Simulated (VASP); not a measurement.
# C in VASP: single point with PBEsol+D3(BJ)

Aim: the single point of C with PBEsol+D3(BJ).

Program: VASP 6.6.1. These are calculated values, not measurements. Logs are shortened: lines on timing, memory, paths and dates and some standing lists are left out, and cuts for length are marked.

### Step 1. The cell of the first run

The cell holds a sheet with vacuum, 2 atoms: a = 2.459 Å, b = 2.459 Å, c = 23.800 Å, α = 90.00°, β = 90.00°, γ = 120.00°.

### Step 2. Single point, PBEsol+D3(BJ)

INCAR reads:

```
SYSTEM = C
  PREC = Accurate
  ENCUT = 520
  EDIFF = 1E-6
  ISMEAR = 0
  SIGMA = 0.03
  LREAL = .FALSE.
  LASPH = .TRUE.
  NELM = 120
  ALGO = Normal
  ISIF = 2
  LWAVE = .FALSE.
  LCHARG = .TRUE.
  LDIPOL = .TRUE.
  IDIPOL = 3
  DIPOL = 0.5 0.5 0.294
  GGA = PS
  IVDW = 12
  LELF = .TRUE.
  LVHAR = .TRUE.
  LVACPOTAV = .TRUE.
  NBANDS = 11
  GGA_COMPAT = .FALSE.
  NELMDL = -8
```

KPOINTS reads:

```
regular mesh
0
G
  18 18 1
  0 0 0
```

POSCAR reads:

```
C
1.0
    2.4585560057      0.0000000000      0.0000000000
   -1.2292780028      2.1291719575      0.0000000000
    0.0000000000      0.0000000000     23.8000000000
C
2
Direct
    0.3333333333      0.6666666667      0.2941176471
    0.6666666667      0.3333333333      0.2941176471
```

Potentials or basis: VASP PAW PBE potentials, release 64 (C).

On the command line:

```bash
> cat potpaw_PBE.64/C/POTCAR > POTCAR
> mpirun -np 1 vasp_std > vasp.out
```

OUTCAR:

```text
SYSTEM = C
   PREC = Accurate
   ENCUT = 520
   EDIFF = 1E-6
   ISMEAR = 0
   LREAL = .FALSE.
   LASPH = .TRUE.
   NELM = 120
   ISIF = 2
   GGA = PS
   IVDW = 12
   NELMDL = -8
 IVDW          = 12

 ion  position               nearest neighbor table
   1  0.333  0.667  0.294-   2 1.42   2 1.42   2 1.42
   2  0.667  0.333  0.294-   1 1.42   1 1.42   1 1.42

  LATTYP: Found a hexagonal cell.
 ALAT       =     2.4585560057
 C/A-ratio  =     9.6804790881

  Lattice vectors:

 A1 = (   2.4585560057,   0.0000000000,   0.0000000000)
 A2 = (  -1.2292780028,   2.1291719575,   0.0000000000)
 A3 = (   0.0000000000,   0.0000000000,  23.8000000000)

Analysis of symmetry for initial positions (statically):
=====================================================================
 Subroutine PRICEL returns:
 Original cell was already a primitive cell.

 Routine SETGRP: Setting up the symmetry group for a
 hexagonal supercell.

 Subroutine GETGRP returns: Found 24 space group operations
 (whereof 12 operations were pure point group operations)
 out of a pool of 24 trial point group operations.

The static configuration has the point symmetry C_6v.
 The point group associated with its full space group is D_6h.

Analysis of symmetry for dynamics (positions and initial velocities):
=====================================================================
 Subroutine PRICEL returns:
 Original cell was already a primitive cell.

 Routine SETGRP: Setting up the symmetry group for a
 hexagonal supercell.

 Subroutine GETGRP returns: Found 24 space group operations
 (whereof 12 operations were pure point group operations)
 out of a pool of 24 trial point group operations.

The dynamic configuration has the point symmetry C_6v.
 The point group associated with its full space group is D_6h.

 Subroutine INISYM returns: Found 24 space group operations
 (whereof 12 operations are pure point group operations),
 and found     1 'primitive' translations

----------------------------------------------------------------------------------------

                                     Primitive cell

  volume of cell :     124.5856

  direct lattice vectors                    reciprocal lattice vectors
     2.458556006  0.000000000  0.000000000     0.406742819  0.234833076  0.000000000
    -1.229278003  2.129171958  0.000000000     0.000000000  0.469666152  0.000000000
     0.000000000  0.000000000 23.800000000     0.000000000  0.000000000  0.042016807

  length of vectors
     2.458556006  2.458556006 23.800000000     0.469666152  0.469666152  0.042016807

  position of ions in fractional coordinates (direct lattice)
     0.333333333  0.666666667  0.294117647
     0.666666667  0.333333333  0.294117647

  ion indices of the primitive-cell ions
   primitive index   ion index
                 1           1
                 2           2

----------------------------------------------------------------------------------------

 KPOINTS: regular mesh

Automatic generation of k-mesh.
 Grid dimensions read from file:
 generate k-points for:   18   18    1

 Generating k-lattice:

  Cartesian coordinates                     Fractional coordinates (reciprocal lattice)
     0.022596823  0.013046282  0.000000000     0.055555556  0.000000000  0.000000000
     0.000000000  0.026092564  0.000000000     0.000000000  0.055555556  0.000000000
     0.000000000  0.000000000  0.042016807     0.000000000  0.000000000  1.000000000

  Length of vectors
     0.026092564  0.026092564  0.042016807

  Shift w.r.t. Gamma in fractional coordinates (k-lattice)
     0.000000000  0.000000000  0.000000000

 Subroutine IBZKPT returns following result:
 ===========================================

 Found     37 irreducible k-points:

 Following reciprocal coordinates:
            Coordinates               Weight
  0.000000  0.000000  0.000000      1.000000
  0.055556 -0.000000  0.000000      6.000000
  0.111111 -0.000000  0.000000      6.000000
  0.166667 -0.000000  0.000000      6.000000
  0.222222  0.000000  0.000000      6.000000
  0.277778 -0.000000  0.000000      6.000000
[... 16 lines left out ...]
  0.333333  0.111111  0.000000     12.000000
  0.388889  0.111111  0.000000     12.000000
 [... further k-points ...]
   k-points           NKPTS =     37   k-points in BZ     NKDIM =     37   number of bands    NBANDS=     11
   number of dos      NEDOS =    301   number of ions     NIONS =      2
   total plane-waves  NPLWV =  58320
   dimension x,y,z NGX =    18 NGY =   18 NGZ =  180
   dimension x,y,z NGXF=    36 NGYF=   36 NGZF=  360
   ions per type =               2
   NGX,Y,Z   is equivalent  to a cutoff of  12.17, 12.17, 12.57 a.u.
   NGXF,Y,Z  is equivalent  to a cutoff of  24.34, 24.34, 25.15 a.u.
 SYSTEM =  C
   PREC   = accura    normal or accurate (medium, high low for compatibility)
   ISTART =      0    job   : 0-new  1-cont  2-samecut
   ICHARG =      2    charge: 1-file 2-atom 10-const
   ISPIN  =      1    spin polarized calculation?
   LNONCOLLINEAR =      F non collinear calculations
   LSORBIT =      F    spin-orbit coupling
   LASPH  =      T    aspherical Exc in radial PAW
   ENCUT  =  520.0 eV  38.22 Ry    6.18 a.u.   4.57  4.57 44.25*2*pi/ulx,y,z
   NELM   =    120;   NELMIN=  2; NELMDL= -8     # of ELM steps
   EDIFF  = 0.1E-05   stopping-criterion for ELM
   LREAL  =      F    real-space projection
   EDIFFG = 0.1E-04   stopping-criterion for IOM
   NSW    =      0    number of steps for IOM
   IBRION =     -1    ionic relax: 0-MD 1-quasi-New 2-CG
   NFREE  =      0    steps in history (QN), initial steepest desc. (CG)
   ISIF   =      2    stress and relaxation
   ISYM   =      2    0-nonsym 1-usesym 2-fastsym
   POTIM  = 0.5000    time-step for ionic-motion
   TEBEG  =    0.0;   TEEND  =   0.0 temperature during run
   PSTRESS=    0.0 pullay stress
   NELECT =       8.0000    total number of electrons
   NUPDOWN=      -1.0000    fix difference up-down
   EMIN   =  10.00;   EMAX   =-10.00  energy-range for DOS
   EFERMI =   0.00;   METHOD = LEGACY
   ISMEAR =     0;   SIGMA  =   0.03  broadening in eV -4-tet -1-fermi 0-gaus
   EFERMI_NEDOS =   21; number of points for ismear=-14 and -15
   IALGO  =     38    algorithm
   IMIX   =      4    mixing-type and parameters
     AMIX     =   0.40;   BMIX     =  1.00
     AMIX_MAG =   1.60;   BMIX_MAG =  1.00
  volume/ion in A,a.u.               =      62.29       420.37
  Fermi-wavevector in a.u.,A,eV,Ry     =   0.655565  1.238838  5.847309  0.429765
  Thomas-Fermi vector in A             =   1.726480
   LORBIT       =      0    0 simple, 1 ext, 2 COOP (PROOUT), +10 PAW based schemes
   GGA     = PS    functional components
   LHFCALC =     F    Hartree Fock is set to
   AEXX    =    0.0000 exact exchange contribution
   IVDW    =    12    specifies the selected vdW correction
   LEPSILON=     F    determine dielectric tensor
   LRPA    =     F    only Hartree local field effects (RPA)
 non-spin polarized calculation
 Gauss-broadening in eV      SIGMA  =   0.03
  energy-cutoff  :      520.00
  volume of cell :      124.59
 maximum number of plane-waves:      3406
   NGX =  9   NGY =  9   NGZ = 89

 dipolmoment           0.000000      0.000000     -0.000000 electrons x Angstroem

 number of electron       7.9999997 magnetization

 dipolmoment           0.000000      0.000000      0.000002 electrons x Angstroem

 Free energy of the ion-electron system (eV)
  ---------------------------------------------------
  ext. energy  EPLUGINS =         0.00000000
  ---------------------------------------------------
  free energy    TOTEN  =       -19.28207963 eV

  energy without entropy =      -19.28187067  energy(sigma->0) =      -19.28197515

 E-fermi :  -3.0339     XC(G=0):  -1.8289

 val. band max:       -3.0339367748   @ k =   0.3333   0.3333   0.0000
 cond. band min:      -3.0339367697   @ k =   0.3333   0.3333   0.0000
 fundamental gap:      0.0000000051
 Fermi energy:        -3.0339367721

 k-point     1 :       0.0000    0.0000    0.0000
  band No.  band energies     occupation
      1     -22.5908      2.00000
      2     -10.7439      2.00000
      3      -6.0367      2.00000
      4      -6.0367      2.00000
      5       0.3420      0.00000
      6       1.1172      0.00000
      7       1.3453      0.00000
      8       1.9500      0.00000
      9       2.2831      0.00000
     10       3.4048      0.00000
     11       3.8362      0.00000

 k-point     2 :       0.0556   -0.0000    0.0000
  band No.  band energies     occupation
      1     -22.5175      2.00000
      2     -10.6558      2.00000
      3      -6.3353      2.00000
      4      -6.1960      2.00000
      5       0.4413      0.00000
      6       1.2184      0.00000
      7       1.4475      0.00000
      8       2.0516      0.00000
      9       2.3845      0.00000
     10       3.5057      0.00000
     11       3.9363      0.00000

 k-point     3 :       0.1111   -0.0000    0.0000
  band No.  band energies     occupation
      1     -22.2977      2.00000
      2     -10.3927      2.00000
      3      -7.1558      2.00000
      4      -6.6185      2.00000
      5       0.7394      0.00000
      6       1.5215      0.00000
      7       1.7542      0.00000
      8       2.3561      0.00000
      9       2.6888      0.00000
     10       3.8082      0.00000
     11       4.2365      0.00000
[... 267 lines left out ...]
 k-point    23 :       0.3333    0.1111    0.0000
  band No.  band energies     occupation
      1     -18.8713      2.00000
      2     -13.9535      2.00000
      3     -10.0658      2.00000
      4      -6.5035      2.00000
      5       0.3022      0.00000
      6       5.4505      0.00000
      7       5.8236      0.00000
      8       6.3196      0.00000
      9       6.6621      0.00000
     10       7.1998      0.00000
     11       7.5610      0.00000

 k-point    24 :       0.3889    0.1111    0.0000
  band No.  band energies     occupation
      1     -17.8665      2.00000
      2     -15.2592      2.00000
      3     -10.2914      2.00000
      4      -5.5928      2.00000
      5      -0.9021      0.00000
      6       5.6724      0.00000
      7       6.9499      0.00000
      8       7.7533      0.00000
      9       8.1939      0.00000
     10       8.6778      0.00000
     11       9.0725      0.00000

 [... further k-points ...]

------------------------ aborting loop because EDIFF is reached ----------------------------------------

 Edisp (eV)   -0.09822

 E8    (eV) :    -0.0505

  FORCE on cell =-STRESS in cart. coord.  units (eV):
  Direction    XX          YY          ZZ          XY          YZ          ZX
  --------------------------------------------------------------------------------------
  -------------------------------------------------------------------------------------
  Total       0.11220     0.11220    -0.01065     0.00000    -0.00000     0.00000
  in kB       1.44284     1.44284    -0.13690     0.00000    -0.00000     0.00000
  external pressure =        0.92 kB  Pullay stress =        0.00 kB

 VOLUME and BASIS-vectors are now :
 -----------------------------------------------------------------------------
  energy-cutoff  :      520.00
  volume of cell :      124.59
      direct lattice vectors                 reciprocal lattice vectors
     2.458556006  0.000000000  0.000000000     0.406742819  0.234833076  0.000000000
    -1.229278003  2.129171958  0.000000000     0.000000000  0.469666152  0.000000000
     0.000000000  0.000000000 23.800000000     0.000000000  0.000000000  0.042016807

 POSITION                                       TOTAL-FORCE (eV/Angst)
 -----------------------------------------------------------------------------------
     -0.00000      1.41945      7.00000         0.000000      0.000000      0.000000
      1.22928      0.70972      7.00000         0.000000      0.000000     -0.000000
 -----------------------------------------------------------------------------------
    total drift:                                0.000000      0.000000      0.000019

  FREE ENERGIE OF THE ION-ELECTRON SYSTEM (eV)
  ---------------------------------------------------
  free  energy   TOTEN  =       -19.3802959980 eV

  energy  without entropy=      -19.3800870389  energy(sigma->0) =      -19.38019152

 vacuum level on the upper side and lower side of the slab         1.271         1.271
```

Wall time 82 s (1 thread of Intel Xeon 8481C, shared host); peak memory 0.24 GiB.

Results:

```
Free energy                : -19.3803 eV
Band gap on the k mesh     : zero (filled and empty bands touch)
Dispersion energy per atom : -0.049 eV
```

Caveat: the PAW data sets were made with another functional, which shifts forces and pressure a little.
